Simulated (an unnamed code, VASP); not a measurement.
## Ca3W2: VASP beside the unnamed code

File INCAR:

```
PREC     = Accurate       # precision mode
ENCUT    = 530            # plane-wave cutoff, eV
EDIFF    = 1E-6           # SCF threshold, eV
ISMEAR   = 0              # smearing method
SIGMA    = 0.1            # smearing width, eV
LREAL    = F              # projectors in reciprocal space
LASPH    = T              # aspherical terms in the spheres
NELM     = 300            # most SCF steps
ALGO     = All            # electronic algorithm
ISIF     = 2              # what is computed and relaxed
LWAVE    = F              # write WAVECAR
LCHARG   = F              # write CHGCAR
GGA      = PE             # functional
NBANDS   = 37             # bands
GGA_COMPAT= F            
ISEARCH  = 1            
KPAR     = 4
```

File KPOINTS:

```
Automatic mesh
0
Gamma
  4 4 4
```

The input POSCAR:

```
Ca3W2
1.0
    4.2673308600      0.0000000000      0.0000000000
    0.0000000000      5.2460165600      0.0000000000
    0.0000000000      0.0000000000      6.3673545800
Ca W
3 2
Direct
    0.0000000000      0.0000000000      0.5268137800
    0.5000000000      0.0000000000      0.0008952900
    0.0000000000      0.0000000000      0.9815840200
    0.5000000000      0.5000000000      0.4926529800
    0.5000000000      0.0000000000      0.4980539400
```

Input for the unnamed code:

```yaml
crystal:
  lattice:
    - [4.26733086, 0.0, 0.0]
    - [0.0, 5.24601656, 0.0]
    - [0.0, 0.0, 6.36735458]
  atoms:
    - { symbol: Ca, position: [0.0, 0.0, 0.52681378] }
    - { symbol: Ca, position: [0.5, 0.0, 0.00089529] }
    - { symbol: Ca, position: [0.0, 0.0, 0.98158402] }
    - { symbol: W, position: [0.5, 0.5, 0.49265298] }
    - { symbol: W, position: [0.5, 0.0, 0.49805394] }
basis:
  ecutwfc: 420
kpoints:
  mp_grid: { grid: [4, 4, 4] }
hamiltonian:
  xc: pbe
scf:
  occupations: { method: gaussian, width: 0.1 }
  lower_state_search: "off"
output:
  forces: true
  stress: true
  eigenvalues: true
```

Alike in both runs: task single point; functional PBE; k mesh 4 × 4 × 4; occupations gaussian, width 0.1 eV; no spin polarisation.

```csv
,VASP,unnamed code
version,VASP 6.6.1,unnamed code
potentials or method,"VASP PAW PBE potentials, release 64 (Ca_sv, W_sv)","scalar-relativistic, plane waves, PAW"
plane-wave cutoff (eV),530,420
valence electrons in the cell,58,58
```

The unnamed code gave:

| Item | Value |
| --- | --- |
| gap on the k mesh at the Fermi level (eV) | none |
| pressure (GPa) | 10.1 |
| traceless stress, the component that is largest in VASP (GPa) | 37.75 |
| rms of the force components (eV/Å) | 0.385 |

**Question.** What did VASP give for the same quantities?

**Answer.** gap on the k mesh at the Fermi level (eV): none; pressure (GPa): 11.3; traceless stress, the component that is largest in VASP (GPa): 39.93; rms of the force components (eV/Å): 0.413.

Atom by atom the forces differ by 0.034 eV/Å (rms over components). A gap of «none» marks a metal or a gap that the smearing closes.

The k mesh is coarse, so the values compare programs but aren't converged. Neither program's run includes spin-orbit coupling.

Time and hardware:

- unnamed code: 24 s of wall time on 1 thread of an Intel Xeon at 2.5 GHz (Skylake/Cascade Lake), started by `dft run input.yaml --threads 1 --pin off --max-ram 2560MiB --backend cpu --events-out ev --progress --plain --runs-dir out`.

Each time is that of a single run on a host shared with other jobs, which can slow it. A time includes anything else that the run computed. The unnamed code was a development build. These times show the scale of the cost.
